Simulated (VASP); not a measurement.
# Ir (Fm-3m) in VASP: further runs

The runs below take Ir through single point, with HSE06.

All numbers are computed with VASP 6.6.1; they aren't measurements. Logs are shortened: lines on timing, memory, paths and dates and some standing lists are left out, and cuts for length are marked.

## Step 1: The cell of the first run

It takes space group Fm-3m (No. 225, cubic). Conventional cell: a = 3.831 Å, b = 3.831 Å, c = 3.831 Å, α = 90.00°, β = 90.00°, γ = 90.00°. Ir (site symmetry m-3m) has 12 Ir at 2.71 Å within 3.6 Å.

## Step 2: Single point, HSE06, non-collinear spin, zero start, spin-orbit coupling

Contents of POSCAR:

```
Ir
1.0
    0.0000000000      1.9156000000      1.9156000000
    1.9156000000      0.0000000000      1.9156000000
    1.9156000000      1.9156000000      0.0000000000
Ir
1
Direct
    0.0000000000      0.0000000000      0.0000000000
```

Contents of INCAR.step1:

```
PREC = Accurate ; ENCUT = 520
EDIFF = 1E-5 ; ISMEAR = -1
SIGMA = 0.05 ; LREAL = False
LASPH = True ; NELM = 150
ALGO = Normal ; ISIF = 2
LWAVE = True ; MAGMOM = 0 0 0
LORBIT = 11 ; LSORBIT = True
GGA_COMPAT = False ; LORBMOM = True
LMAXMIX = 4 ; NBANDS = 20
GGA = PE
```

Contents of INCAR.step2:

```
PREC = Accurate ; ENCUT = 520
EDIFF = 1E-7 ; ISMEAR = -1
SIGMA = 0.05 ; LREAL = False
LASPH = True ; NELM = 150
ALGO = Normal ; ISIF = 2
LWAVE = False ; LCHARG = True
MAGMOM = 0 0 0 ; LORBIT = 11
LSORBIT = True ; GGA_COMPAT = False
LORBMOM = True ; LMAXMIX = 4
GGA = PE ; LHFCALC = True
HFSCREEN = 0.2079 ; PRECFOCK = Normal
LVHAR = True ; NBANDS = 20
ISTART = 1
```

Contents of KPOINTS:

```
regular mesh
0
Gamma
  5 5 5
```

Potentials or basis: VASP PAW PBE potentials, release 64 (Ir).

Launch:

```sh
$ cat potpaw_PBE.64/Ir/POTCAR > POTCAR
$ cp INCAR.step1 INCAR
$ mpirun -np 1 vasp_ncl > vasp.out
$ cp INCAR.step2 INCAR
$ mpirun -np 1 vasp_ncl > vasp.out
```

OUTCAR:

```text
PREC = Accurate
   ENCUT = 520
   EDIFF = 1E-7
   ISMEAR = -1
   LREAL = False
   LASPH = True
   NELM = 150
   ISIF = 2
   LORBIT = 11
   LSORBIT = True
   GGA = PE
   LHFCALC = True
   HFSCREEN = 0.2079
   PRECFOCK = Normal
   ISTART = 1

 ion  position               nearest neighbor table
   1  0.000  0.000  0.000-

  LATTYP: Found a face centered cubic cell.
 ALAT       =     3.8312000000

  Lattice vectors:

 A1 = (   0.0000000000,   1.9156000000,   1.9156000000)
 A2 = (   1.9156000000,   0.0000000000,   1.9156000000)
 A3 = (   1.9156000000,   1.9156000000,   0.0000000000)

Analysis of symmetry for initial positions (statically):
=====================================================================
 Subroutine PRICEL returns:
 Original cell was already a primitive cell.

 Routine SETGRP: Setting up the symmetry group for a
 face centered cubic supercell.

 Subroutine GETGRP returns: Found 48 space group operations
 (whereof 48 operations were pure point group operations)
 out of a pool of 48 trial point group operations.

The static configuration has the point symmetry O_h .

Analysis of symmetry for dynamics (positions and initial velocities):
=====================================================================
 Subroutine PRICEL returns:
 Original cell was already a primitive cell.

 Routine SETGRP: Setting up the symmetry group for a
 face centered cubic supercell.

 Subroutine GETGRP returns: Found 48 space group operations
 (whereof 48 operations were pure point group operations)
 out of a pool of 48 trial point group operations.

The dynamic configuration has the point symmetry O_h .

Analysis of structural, dynamic, and magnetic symmetry:
=====================================================================
 Subroutine PRICEL returns:
 Original cell was already a primitive cell.

 Routine SETGRP: Setting up the symmetry group for a
 face centered cubic supercell.

 Subroutine GETGRP returns: Found 48 space group operations
 (whereof 48 operations were pure point group operations)
 out of a pool of 48 trial point group operations.

The overall configuration has the point symmetry O_h .

 Subroutine INISYM returns: Found 48 space group operations
 (whereof 48 operations are pure point group operations),
 and found     1 'primitive' translations

----------------------------------------------------------------------------------------

                                     Primitive cell

  volume of cell :      14.0587

  direct lattice vectors                    reciprocal lattice vectors
     0.000000000  1.915600000  1.915600000    -0.261014826  0.261014826  0.261014826
     1.915600000  0.000000000  1.915600000     0.261014826 -0.261014826  0.261014826
     1.915600000  1.915600000  0.000000000     0.261014826  0.261014826 -0.261014826

  length of vectors
     2.709067500  2.709067500  2.709067500     0.452090940  0.452090940  0.452090940

  position of ions in fractional coordinates (direct lattice)
     0.000000000  0.000000000  0.000000000

  ion indices of the primitive-cell ions
   primitive index   ion index
                 1           1

----------------------------------------------------------------------------------------

 KPOINTS: regular mesh

Automatic generation of k-mesh.
 Grid dimensions read from file:
 generate k-points for:    5    5    5

 Generating k-lattice:

  Cartesian coordinates                     Fractional coordinates (reciprocal lattice)
    -0.052202965  0.052202965  0.052202965     0.200000000  0.000000000  0.000000000
     0.052202965 -0.052202965  0.052202965     0.000000000  0.200000000  0.000000000
     0.052202965  0.052202965 -0.052202965     0.000000000  0.000000000  0.200000000

  Length of vectors
     0.090418188  0.090418188  0.090418188

  Shift w.r.t. Gamma in fractional coordinates (k-lattice)
     0.000000000  0.000000000  0.000000000

 Subroutine IBZKPT returns following result:
 ===========================================

 Found     10 irreducible k-points:

 Following reciprocal coordinates:
            Coordinates               Weight
  0.000000  0.000000  0.000000      1.000000
  0.200000  0.000000  0.000000      8.000000
  0.400000  0.000000  0.000000      8.000000
  0.200000  0.200000  0.000000      6.000000
  0.400000  0.200000  0.000000     24.000000
 -0.400000  0.200000  0.000000     24.000000
 -0.200000  0.200000  0.000000     12.000000
  0.400000  0.400000  0.000000      6.000000
 -0.400000  0.400000  0.000000     12.000000
 -0.400000  0.400000  0.200000     24.000000
   k-points           NKPTS =     10   k-points in BZ     NKDIM =    125   number of bands    NBANDS=     20
   number of dos      NEDOS =    301   number of ions     NIONS =      1
   total plane-waves  NPLWV =   8000
   dimension x,y,z NGX =    20 NGY =   20 NGZ =   20
   dimension x,y,z NGXF=    40 NGYF=   40 NGZF=   40
   ions per type =               1
   NGX,Y,Z   is equivalent  to a cutoff of  12.27, 12.27, 12.27 a.u.
   NGXF,Y,Z  is equivalent  to a cutoff of  24.55, 24.55, 24.55 a.u.
 SYSTEM =  unknown system
   PREC   = accura    normal or accurate (medium, high low for compatibility)
   ISTART =      1    job   : 0-new  1-cont  2-samecut
   ICHARG =      0    charge: 1-file 2-atom 10-const
   ISPIN  =      1    spin polarized calculation?
   LNONCOLLINEAR =      T non collinear calculations
   LSORBIT =      T    spin-orbit coupling
   LASPH  =      T    aspherical Exc in radial PAW
   ENCUT  =  520.0 eV  38.22 Ry    6.18 a.u.   5.04  5.04  5.04*2*pi/ulx,y,z
   NELM   =    150;   NELMIN=  2; NELMDL=  0     # of ELM steps
   EDIFF  = 0.1E-06   stopping-criterion for ELM
   LREAL  =      F    real-space projection
   EDIFFG = 0.1E-05   stopping-criterion for IOM
   NSW    =      0    number of steps for IOM
   IBRION =     -1    ionic relax: 0-MD 1-quasi-New 2-CG
   NFREE  =      0    steps in history (QN), initial steepest desc. (CG)
   ISIF   =      2    stress and relaxation
   ISYM   =      3    0-nonsym 1-usesym 2-fastsym
   POTIM  = 0.5000    time-step for ionic-motion
   TEBEG  =    0.0;   TEEND  =   0.0 temperature during run
   PSTRESS=    0.0 pullay stress
   NELECT =       9.0000    total number of electrons
   NUPDOWN=      -1.0000    fix difference up-down
   EMIN   =  10.00;   EMAX   =-10.00  energy-range for DOS
   EFERMI =   0.00;   METHOD = LEGACY
   ISMEAR =    -1;   SIGMA  =   0.05  broadening in eV -4-tet -1-fermi 0-gaus
   EFERMI_NEDOS =   21; number of points for ismear=-14 and -15
   IALGO  =     38    algorithm
   IMIX   =      1    mixing-type and parameters
     AMIX     =   0.40;   BMIX     =  1.00
     AMIX_MAG =   1.60;   BMIX_MAG =  1.00
  volume/ion in A,a.u.               =      14.06        94.87
  Fermi-wavevector in a.u.,A,eV,Ry     =   1.410937  2.666284 27.085691  1.990742
  Thomas-Fermi vector in A             =   2.532839
   LORBIT       =     11    0 simple, 1 ext, 2 COOP (PROOUT), +10 PAW based schemes
   GGA     = PE    functional components
   LHFCALC =     T    Hartree Fock is set to
   PRECFOCK=normal    Normal, Fast or Accurate (Low or Medium for compatibility)
   ENCUT4O =  -1.0   cutoff for four orbital integrals eV
   NKREDX  =     1    reduce k-point grid by
   NKREDY  =     1    reduce k-point grid by
   NKREDZ  =     1    reduce k-point grid by
   AEXX    =    0.2500 exact exchange contribution
   HFSCREEN=    0.2079 screening length (either q_TF or 0.3 A-1)
   HFSCREENC=   0.2079 screening length for correlation (either q_TF or 0.3 A-1)
   ENCUTFOCK=  -1.0 apply spherical cutoff to Coloumb kernel
   IVDW    =     0    specifies the selected vdW correction
   LEPSILON=     F    determine dielectric tensor
   LRPA    =     F    only Hartree local field effects (RPA)
  energy-cutoff  :      520.00
  volume of cell :       14.06
 maximum number of plane-waves:       768
  NGX = 16; NGY = 16; NGZ = 16

 number of electron       9.0000000 magnetization      -0.0000000     -0.0000000     -0.0000000

 number of electron       9.0000000 magnetization      -0.0000000     -0.0000000      0.0000000

 number of electron       9.0000000 magnetization       0.0000001      0.0000001      0.0000001

 Free energy of the ion-electron system (eV)
  ---------------------------------------------------
  ext. energy  EPLUGINS =         0.00000000
  ---------------------------------------------------
  free energy    TOTEN  =       -10.42864359 eV

  energy without entropy =      -10.40774363  energy(sigma->0) =      -10.41819361

 E-fermi :  10.5963     XC(G=0): -11.3868

 val. band max:       10.2512236572   @ k =   0.4000   0.0000   0.0000
 cond. band min:      10.6229947301   @ k =  -0.4000   0.2000   0.0000
 fundamental gap:      0.3717710729
 Fermi energy:        10.5962634523

 k-point     1 :       0.0000    0.0000    0.0000
  band No.  band energies     occupation
      1      -2.1559      1.00000
      2      -2.1559      1.00000
      3       5.1374      1.00000
      4       5.1374      1.00000
      5       5.1374      1.00000
      6       5.1374      1.00000
[... 12 lines left out ...]
     19      31.6596      0.00000
     20      31.6596      0.00000

 k-point     2 :       0.2000    0.0000    0.0000
  band No.  band energies     occupation
      1      -0.4184      1.00000
      2      -0.4184      1.00000
      3       4.8764      1.00000
      4       4.8764      1.00000
      5       5.3635      1.00000
      6       5.3635      1.00000
[... 12 lines left out ...]
     19      34.4035      0.00000
     20      34.4035      0.00000
[... 143 lines left out ...]
      3       2.7166      1.00000
      4       2.7166      1.00000
      5       7.5329      1.00000
      6       7.5329      1.00000
[... 12 lines left out ...]
     19      33.5037      0.00000
     20      33.5037      0.00000

 k-point    10 :      -0.4000    0.4000    0.2000
  band No.  band energies     occupation
      1       2.9207      1.00000
      2       2.9207      1.00000
      3       3.6551      1.00000
      4       3.6551      1.00000
      5       4.8679      1.00000
      6       4.8679      1.00000
[... 12 lines left out ...]
     19      35.4126      0.00000
     20      35.4126      0.00000

------------------------ aborting loop because EDIFF is reached ----------------------------------------

  FORCE on cell =-STRESS in cart. coord.  units (eV):
  Direction    XX          YY          ZZ          XY          YZ          ZX
  --------------------------------------------------------------------------------------
  -------------------------------------------------------------------------------------
  Total        0.7357050      0.7357050      0.7357050      0.0000000      0.0000000      0.0000000
  in kB       83.8435737     83.8435737     83.8435737      0.0000000      0.0000000      0.0000000
  external PRESSURE =      83.8435737 kB  Pullay stress =       0.0000000 kB

 VOLUME and BASIS-vectors are now :
 -----------------------------------------------------------------------------
  energy-cutoff  :      520.00
  volume of cell :       14.06
      direct lattice vectors                 reciprocal lattice vectors
     0.000000000  1.915600000  1.915600000    -0.261014826  0.261014826  0.261014826
     1.915600000  0.000000000  1.915600000     0.261014826 -0.261014826  0.261014826
     1.915600000  1.915600000  0.000000000     0.261014826  0.261014826 -0.261014826

 POSITION                                       TOTAL-FORCE (eV/Angst)
 -----------------------------------------------------------------------------------
      0.00000      0.00000      0.00000        -0.000000     -0.000000      0.000000
 -----------------------------------------------------------------------------------
    total drift:                               -0.000001      0.000001      0.000002

  FREE ENERGIE OF THE ION-ELECTRON SYSTEM (eV)
  ---------------------------------------------------
  free  energy   TOTEN  =       -10.4286435876 eV

  energy  without entropy=      -10.4077436253  energy(sigma->0) =      -10.41819361

 orbital moment (x)

 # of ion     p       d       tot
 ----------------------------------------
  1        -0.000   0.000   0.000
 ----------------------------------------
           -0.000   0.000   0.000

 orbital moment (y)

 # of ion     p       d       tot
 ----------------------------------------
  1        -0.000   0.000   0.000
 ----------------------------------------
           -0.000   0.000   0.000

 orbital moment (z)

 # of ion     p       d       tot
 ----------------------------------------
  1        -0.000   0.000   0.000
 ----------------------------------------
           -0.000   0.000   0.000

 Spin-Orbit-Coupling matrix elements

 Ion:    1  E_soc:     -0.9287090
 l=   1
     0.0000000    -0.0416188    -0.0416188
    -0.0416188     0.0000000    -0.0416188
    -0.0416188    -0.0416188     0.0000000
 l=   2
     0.0000000    -0.0131089     0.0000000    -0.0131089    -0.1000571
    -0.0131089     0.0000000    -0.0750429    -0.0131089    -0.0250143
     0.0000000    -0.0750429     0.0000000    -0.0750428     0.0000000
    -0.0131089    -0.0131089    -0.0750428     0.0000000    -0.0250143
    -0.1000571    -0.0250143     0.0000000    -0.0250143     0.0000000
 l=   3
     0.0000000     0.0000000     0.0000000     0.0000000     0.0000000     0.0000000     0.0000000
     0.0000000     0.0000000     0.0000000     0.0000000     0.0000000     0.0000000     0.0000000
     0.0000000     0.0000000     0.0000000     0.0000000     0.0000000     0.0000000     0.0000000
     0.0000000     0.0000000     0.0000000     0.0000000     0.0000000     0.0000000     0.0000000
     0.0000000     0.0000000     0.0000000     0.0000000     0.0000000     0.0000000     0.0000000
     0.0000000     0.0000000     0.0000000     0.0000000     0.0000000     0.0000000     0.0000000
     0.0000000     0.0000000     0.0000000     0.0000000     0.0000000     0.0000000     0.0000000

 total charge

# of ion       s       p       d       tot
------------------------------------------
    1        0.682   0.773   6.989   8.445

 magnetization (x)

# of ion       s       p       d       tot
------------------------------------------
    1        0.000  -0.000   0.000   0.000

 magnetization (y)

# of ion       s       p       d       tot
------------------------------------------
    1        0.000   0.000  -0.000  -0.000

 magnetization (z)

# of ion       s       p       d       tot
------------------------------------------
    1        0.000  -0.000   0.000   0.000
```

It took 7.9 min on 1 thread of Intel Xeon 6975P-C (Granite Rapids), shared host; peak memory 0.28 GiB.

What came out:

```yaml
Free_energy: -10.4286 eV
Pressure: 8.4 GPa
Net_moment: 0.00 μB per cell
Valence_electrons_inside_the_program's_atomic_spheres: Ir 8.45
```

Moments on the atoms (μB; x, y, z):
```
Ir  0.00 0.00 0.00
```

Caveat: the k points lie up to 0.57 Å⁻¹ apart; the PAW data sets were made with another functional, which shifts forces and pressure a little.

## Step 3: Single point, HSE06

This run uses another cell than the first one, of 14.00 Å³/atom.

Contents of POSCAR:

```
Ir
1.0
    0.0000000000      1.9129023112      1.9129023112
    1.9129023112      0.0000000000      1.9129023112
    1.9129023112      1.9129023112      0.0000000000
Ir
1
Direct
    0.0000000000      0.0000000000      0.0000000000
```

Contents of INCAR.step1:

```
ALGO     = Normal         # electronic algorithm
EDIFF    = 1E-5           # SCF threshold, eV
ENCUT    = 520            # plane-wave cutoff, eV
GGA      = PE             # functional
ISIF     = 2              # what is computed and relaxed
ISMEAR   = -1             # smearing method
LASPH    = True           # aspherical terms in the spheres
LCHARG   = False          # write CHGCAR
LREAL    = False          # projectors in reciprocal space
LWAVE    = True           # write WAVECAR
NBANDS   = 10             # bands
NELM     = 80             # most SCF steps
PREC     = Accurate       # precision mode
SIGMA    = 0.05           # smearing width, eV
```

Contents of INCAR.step2:

```
ALGO     = Normal         # electronic algorithm
EDIFF    = 1E-6           # SCF threshold, eV
ENCUT    = 520            # plane-wave cutoff, eV
GGA      = PE             # functional
HFSCREEN = 0.2079         # screening, 1/A
ISIF     = 2              # what is computed and relaxed
ISMEAR   = -1             # smearing method
ISTART   = 1            
LASPH    = True           # aspherical terms in the spheres
LCHARG   = False          # write CHGCAR
LHFCALC  = True           # exact exchange
LREAL    = False          # projectors in reciprocal space
LWAVE    = False          # write WAVECAR
NBANDS   = 10             # bands
NELM     = 80             # most SCF steps
PREC     = Accurate       # precision mode
PRECFOCK = Normal       
SIGMA    = 0.05           # smearing width, eV
```

Contents of KPOINTS:

```
k-points
0
Gamma
  6 6 6
```

Potentials or basis: VASP PAW PBE potentials, release 64 (Ir).

Launch:

```sh
$ cat potpaw_PBE.64/Ir/POTCAR > POTCAR
$ cp INCAR.step1 INCAR
$ mpirun -np 1 vasp_std > vasp.out
$ cp INCAR.step2 INCAR
$ mpirun -np 1 vasp_std > vasp.out
```

Run time: 2.8 min. Hardware: 1 thread of Intel Xeon 6975P-C (Granite Rapids), shared host; peak memory 0.23 GiB.

The run converged. Its results:

```
Free energy            : -10.0887 eV
Pressure               : 2.6 GPa
Band gap on the k mesh : zero (an odd number of electrons rules out a gap without spin polarisation)
```

Levels at points of the mesh, in eV from the Fermi level:
```tsv
k point	band 1	band 2	band 3	band 4	band 5	band 6	band 7	band 8
(0.00, 0.00, 0.00)	-11.87	-4.11	-4.11	-4.11	-1.27	-1.27	15.97	21.85
(0.50, 0.00, 0.00)	-8.70	-4.35	-4.35	-0.44	1.57	1.57	8.94	15.48
(0.50, 0.50, 0.00)	-8.65	-7.94	1.21	2.27	2.27	2.36	12.41	13.31
```

Caveat: the k points lie up to 0.47 Å⁻¹ apart, too coarse for converged energies and pressures of a metal; the PAW data sets were made with another functional, which shifts forces and pressure a little; spin-orbit coupling is left out, which moves the levels of the heavy elements.

The gap in the log of VASP goes by the Fermi energy; the results here count the filled bands.